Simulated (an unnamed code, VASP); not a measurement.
Two plane-wave programs on Fe

INCAR

```
PREC = Accurate ; ENCUT = 520
EDIFF = 1E-7 ; ISMEAR = -1
SIGMA = 0.1 ; LREAL = False
LASPH = True ; NELM = 150
ALGO = Normal ; ISIF = 2
LWAVE = False ; LCHARG = True
ISPIN = 2 ; MAGMOM = 0 4
LORBIT = 11 ; LMAXMIX = 4
GGA = PE ; LELF = True
LVHAR = True ; NBANDS = 19
```

KPOINTS

```
regular mesh
0
Gamma
  14 14 7
```

File POSCAR:

```
Fe
1.0
    0.0000000000      1.7955000000      1.7955000000
    1.7955000000      0.0000000000      1.7955000000
    3.5910000000      3.5910000000      0.0000000000
Fe
2
Direct
    0.0000000000      0.0000000000      0.0000000000
    0.0000000000      0.0000000000      0.5000000000
```

Input for the unnamed code:

```yaml
crystal:
  lattice:
    - [0.0, 1.7955, 1.7955]
    - [1.7955, 0.0, 1.7955]
    - [3.591, 3.591, 0.0]
  atoms:
    - { symbol: Fe, position: [0.0, 0.0, 0.0] }
    - { symbol: Fe, position: [0.0, 0.0, 0.5], spin: 4.0 }
magnetization:
  spin_polarized: true
hamiltonian:
  xc: pbe
  pseudopotentials: { kind: paw }
basis:
  ecutwfc: 420
kpoints:
  mp_grid: { grid: [14, 14, 7] }
scf:
  occupations: { method: fermi_dirac, width: 0.1 }
  lower_state_search: "off"
output:
  forces: true
  stress: true
```

Alike in both runs: task single point; functional PBE; k mesh 14 × 14 × 7; occupations fermi-dirac, width 0.1 eV; collinear spin.

```csv
,VASP,unnamed code
version,VASP 6.6.1,unnamed code
potentials or method,"VASP PAW PBE potentials, release 64 (Fe)","PAW, plane waves, scalar-relativistic"
plane-wave cutoff (eV),520,420
valence electrons in the cell,16,32
```

VASP gave:

* pressure (GPa): -16.4
* traceless stress, the component that is largest in VASP (GPa): 0.29
* net moment per atom (μB): 0.90
* size of the moment on the site where the two differ most (μB): 0.10

**Question.** Estimate the unnamed code's values.

**Answer.** Pressure (GPa): -11.6; traceless stress, the component that is largest in VASP (GPa): 2.80; net moment per atom (μB): 0.00; size of the moment on the site where the two differ most (μB): 1.73.

The net moments are unlike, so the other rows may belong to different states. Site moments also hang on the region over which each program counts them. VASP's potentials hold 16 valence electrons a cell and the unnamed code's 32, so a difference there can come from the potentials and not from the codes. The unnamed code's warnings: seeded moment not kept.
